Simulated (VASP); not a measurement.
# GePt (Pnma) in VASP: electric field gradients with PBE

Aim: the electric field gradients of GePt with PBE.

Everything below comes from runs of VASP 6.6.1. Logs are shortened: lines on timing, memory, paths and dates and some standing lists are left out, and cuts for length are marked.

## (1) The cell of the first run

It takes space group Pnma (No. 62, orthorhombic). The conventional cell has a = 5.756 Å, b = 3.730 Å, c = 6.112 Å, α = 90.00°, β = 90.00°, γ = 90.00°. Ge (site symmetry m) has 6 Pt at 2.48 to 2.68 Å and 2 Ge at 3.04 Å within 3.3 Å. Within 3.3 Å of Pt (site symmetry m) lie 6 Ge at 2.48 to 2.68 Å and 4 Pt at 2.96 to 3.00 Å.

## (2) Electric field gradients, PBE

INCAR

```
SYSTEM = GePt
  PREC = Accurate
  ENCUT = 520
  EDIFF = 1E-8
  ISMEAR = -1
  SIGMA = 0.05
  LREAL = .FALSE.
  LASPH = .TRUE.
  NELM = 80
  ALGO = Normal
  ISIF = 2
  LWAVE = .FALSE.
  LCHARG = .FALSE.
  GGA = PE
  LEFG = .TRUE.
  NBANDS = 58
```

KPOINTS

```
regular mesh
0
G
  5 8 5
  0 0 0
```

POSCAR

```
GePt
1.0
    5.7560126200      0.0000000000      0.0000000000
    0.0000000000      3.7300318100      0.0000000000
    0.0000000000      0.0000000000      6.1115638700
Ge Pt
4 4
Direct
    0.8139321600      0.7500000000      0.5880128600
    0.1860678400      0.2500000000      0.4119871400
    0.3139321600      0.7500000000      0.9119871400
    0.6860678400      0.2500000000      0.0880128600
    0.0018518400      0.7500000000      0.1927088600
    0.9981481600      0.2500000000      0.8072911400
    0.5018518400      0.7500000000      0.3072911400
    0.4981481600      0.2500000000      0.6927088600
```

Potentials or basis: VASP PAW PBE potentials, release 64 (Ge_d, Pt).

Command:

```sh
> cat potpaw_PBE.64/Ge_d/POTCAR potpaw_PBE.64/Pt/POTCAR > POTCAR
> mpirun -np 1 vasp_std > vasp.out
```

OUTCAR:

```text
SYSTEM = GePt
   PREC = Accurate
   ENCUT = 520
   EDIFF = 1E-8
   ISMEAR = -1
   LREAL = .FALSE.
   LASPH = .TRUE.
   NELM = 80
   ISIF = 2
   GGA = PE

 ion  position               nearest neighbor table
   1  0.814  0.750  0.588-   7 2.48   6 2.53   6 2.53   5 2.65   8 2.68   8 2.68
   2  0.186  0.250  0.412-   8 2.48   5 2.53   5 2.53   6 2.65   7 2.68   7 2.68
   3  0.314  0.750  0.912-   5 2.48   8 2.53   8 2.53   7 2.65   6 2.68   6 2.68
   4  0.686  0.250  0.088-   6 2.48   7 2.53   7 2.53   8 2.65   5 2.68   5 2.68
   5  0.002  0.750  0.193-   3 2.48   2 2.53   2 2.53   1 2.65   4 2.68   4 2.68   7 2.96   7 2.96
                             6 3.00   6 3.00
   6  0.998  0.250  0.807-   4 2.48   1 2.53   1 2.53   2 2.65   3 2.68   3 2.68   8 2.96   8 2.96
                             5 3.00   5 3.00
   7  0.502  0.750  0.307-   1 2.48   4 2.53   4 2.53   3 2.65   2 2.68   2 2.68   5 2.96   5 2.96
                             8 3.00   8 3.00
   8  0.498  0.250  0.693-   2 2.48   3 2.53   3 2.53   4 2.65   1 2.68   1 2.68   6 2.96   6 2.96
                             7 3.00   7 3.00

  LATTYP: Found a simple orthorhombic cell.
 ALAT       =     3.7300318100
 B/A-ratio  =     1.5431537620
 C/A-ratio  =     1.6384750000

  Lattice vectors:

 A1 = (   0.0000000000,  -3.7300318100,   0.0000000000)
 A2 = (   5.7560126200,   0.0000000000,   0.0000000000)
 A3 = (   0.0000000000,   0.0000000000,   6.1115638700)

Analysis of symmetry for initial positions (statically):
=====================================================================
 Subroutine PRICEL returns:
 Original cell was already a primitive cell.

 Routine SETGRP: Setting up the symmetry group for a
 simple orthorhombic supercell.

 Subroutine GETGRP returns: Found  8 space group operations
 (whereof  2 operations were pure point group operations)
 out of a pool of  8 trial point group operations.

The static configuration has the point symmetry S_2 .
 The point group associated with its full space group is D_2h.

Analysis of symmetry for dynamics (positions and initial velocities):
=====================================================================
[... 1645 lines left out ...]

  FORCE on cell =-STRESS in cart. coord.  units (eV):
  Direction    XX          YY          ZZ          XY          YZ          ZX
  --------------------------------------------------------------------------------------
  -------------------------------------------------------------------------------------
  Total        4.0818101      3.7068629      3.9827201     -0.0000000      0.0000000      0.0000000
  in kB       49.8398531     45.2616598     48.6299408     -0.0000000      0.0000000      0.0000000
  external PRESSURE =      47.9104846 kB  Pullay stress =       0.0000000 kB

 VOLUME and BASIS-vectors are now :
 -----------------------------------------------------------------------------
  energy-cutoff  :      520.00
  volume of cell :      131.22
      direct lattice vectors                 reciprocal lattice vectors
     5.756012620  0.000000000  0.000000000     0.173731377  0.000000000  0.000000000
     0.000000000  3.730031810  0.000000000     0.000000000  0.268094228  0.000000000
     0.000000000  0.000000000  6.111563870     0.000000000  0.000000000  0.163624241

 POSITION                                       TOTAL-FORCE (eV/Angst)
 -----------------------------------------------------------------------------------
      4.68500      2.79752      3.59368         0.048556      0.000000      0.049530
      1.07101      0.93251      2.51789        -0.048556     -0.000000     -0.049530
      1.80700      2.79752      5.57367         0.048556      0.000000     -0.049530
      3.94902      0.93251      0.53790        -0.048556      0.000000      0.049530
      0.01066      2.79752      1.17775        -0.088132      0.000000     -0.081829
      5.74535      0.93251      4.93381         0.088132     -0.000000      0.081829
      2.88867      2.79752      1.87803        -0.088132      0.000000      0.081829
      2.86735      0.93251      4.23353         0.088132     -0.000000     -0.081829
 -----------------------------------------------------------------------------------
    total drift:                                0.000000      0.000000     -0.000000

  FREE ENERGIE OF THE ION-ELECTRON SYSTEM (eV)
  ---------------------------------------------------
  free  energy   TOTEN  =       -46.1167637199 eV

  energy  without entropy=      -46.0994123323  energy(sigma->0) =      -46.10808803

 Electric field gradients (V/A^2)
---------------------------------------------------------------------
 ion       V_xx      V_yy      V_zz      V_xy      V_xz      V_yz
---------------------------------------------------------------------
   1       0.975    -0.756    -0.219     0.000   -67.842     0.000
   2       0.975    -0.756    -0.219    -0.000   -67.842     0.000
   3       0.975    -0.756    -0.219    -0.000    67.842    -0.000
   4       0.975    -0.756    -0.219    -0.000    67.842     0.000
   5     -34.598    65.976   -31.378     0.000    21.565     0.000
   6     -34.598    65.976   -31.378     0.000    21.565    -0.000
   7     -34.598    65.976   -31.378     0.000   -21.565     0.000
   8     -34.598    65.976   -31.378     0.000   -21.565     0.000
---------------------------------------------------------------------

 Electric field gradients after diagonalization (V/A^2)
 (convention: |V_zz| > |V_xx| > |V_yy|)
----------------------------------------------------------------------
 ion       V_xx      V_yy      V_zz     asymmetry (V_yy - V_xx)/ V_zz
----------------------------------------------------------------------
   1     -67.466    -0.756    68.222       0.978
   2     -67.466    -0.756    68.222       0.978
   3     -67.466    -0.756    68.222       0.978
   4     -67.466    -0.756    68.222       0.978
   5     -54.613   -11.363    65.976       0.656
   6     -54.613   -11.363    65.976       0.656
   7     -54.613   -11.363    65.976       0.656
   8     -54.613   -11.363    65.976       0.656
----------------------------------------------------------------------

           NMR quadrupolar parameters

 Cq : quadrupolar parameter    Cq=e*Q*V_zz/h
 eta: asymmetry parameters     (V_yy - V_xx)/ V_zz
 Q  : nuclear electric quadrupole moment in mb (millibarn)
----------------------------------------------------------------------
 ion       Cq(MHz)       eta       Q (mb)
----------------------------------------------------------------------
   1       0.165       0.978       1.000
   2       0.165       0.978       1.000
   3       0.165       0.978       1.000
   4       0.165       0.978       1.000
   5       0.160       0.656       1.000
   6       0.160       0.656       1.000
   7       0.160       0.656       1.000
   8       0.160       0.656       1.000
----------------------------------------------------------------------
```

It took 7.1 min on 1 thread of Intel Xeon (Emerald Rapids), shared host; peak memory 0.41 GiB.

What came out:

```yaml
Free_energy: -46.1168 eV
Pressure: 4.8 GPa
Largest_force: 0.120 eV/Å
Band_gap_on_the_k_mesh: zero (bands 48 and 49 overlap by 1.50 eV)
Largest_electric_field_gradient_by_atom: Ge +68.2; Pt +66.0 V/Å²
```

Forces on the atoms (eV/Å):
```
Ge   0.049  0.000  0.050
Ge  -0.049  0.000 -0.050
Ge   0.049  0.000 -0.050
Ge  -0.049  0.000  0.050
Pt  -0.088  0.000 -0.082
Pt   0.088  0.000  0.082
Pt  -0.088  0.000  0.082
Pt   0.088  0.000 -0.082
```

Electric field gradients, principal values (V/Å²):
```
atom    least   middle  greatest (by size)
1 Ge   -0.756  -67.466              68.222
2 Ge   -0.756  -67.466              68.222
3 Ge   -0.756  -67.466              68.222
4 Ge   -0.756  -67.466              68.222
5 Pt  -11.363  -54.613              65.976
6 Pt  -11.363  -54.613              65.976
7 Pt  -11.363  -54.613              65.976
8 Pt  -11.363  -54.613              65.976
```

Caveat: the cell stands under pressure; without QUAD_EFG the Cq values of the log hold for a quadrupole moment of 1 mb, not for the nuclei; spin-orbit coupling is left out, which moves the levels of the heavy elements.
